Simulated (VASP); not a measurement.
## WSe2: single point with PBE+D3(BJ)

System: WSe2, a slab with vacuum.

```
W Se
1.0
     3.33000    0.00000    0.00000
    -1.66500    2.88386    0.00000
     0.00000    0.00000   32.00000
W Se
1 2
Cartesian
  0.0000 0.0000 16.0000
  0.0000 1.9226 17.6550
  0.0000 1.9226 14.3450
```

```
Program                : VASP 6.6.1
Task                   : single point
Functional             : PBE
Dispersion             : D3(BJ)
Potentials or basis    : VASP PAW PBE potentials, release 64 (W_sv, Se)
Cutoff                 : 400 eV
k mesh                 : 9 × 9 × 1
Occupations            : gaussian, width 0.02 eV
Spin                   : no spin polarisation
Dipole correction      : yes
Further INCAR settings : ALGO = Normal; EDIFF = 1e-06; NBANDS = 20; NELMDL = -8
```

| Quantity | Value |
| --- | --- |
| Largest force | 0.280 eV/Å |
| Band gap on the k mesh | 1.47 eV |
| Dispersion energy per atom | -0.330 eV |

Forces on the atoms (eV/Å):
```
W    0.000  0.000  0.000
Se   0.000  0.000  0.280
Se   0.000  0.000 -0.280
```

Levels at points of the mesh, in eV from the valence-band top:
| k point | band 9 | band 10 | band 11 | band 12 | band 13 | band 14 | band 15 | band 16 | band 17 | band 18 |
| --- | --- | --- | --- | --- | --- | --- | --- | --- | --- | --- |
| (0.00, 0.00, 0.00) | -2.44 | -2.04 | -1.31 | -1.31 | -0.21 | 2.91 | 2.91 | 3.12 | 3.12 | 4.25 |

Run time: 110 s on 1 thread of AMD EPYC (Zen 3), on a shared host, peak memory 0.32 GiB.

Caveat: spin-orbit coupling is left out, which moves the levels of the heavy elements.
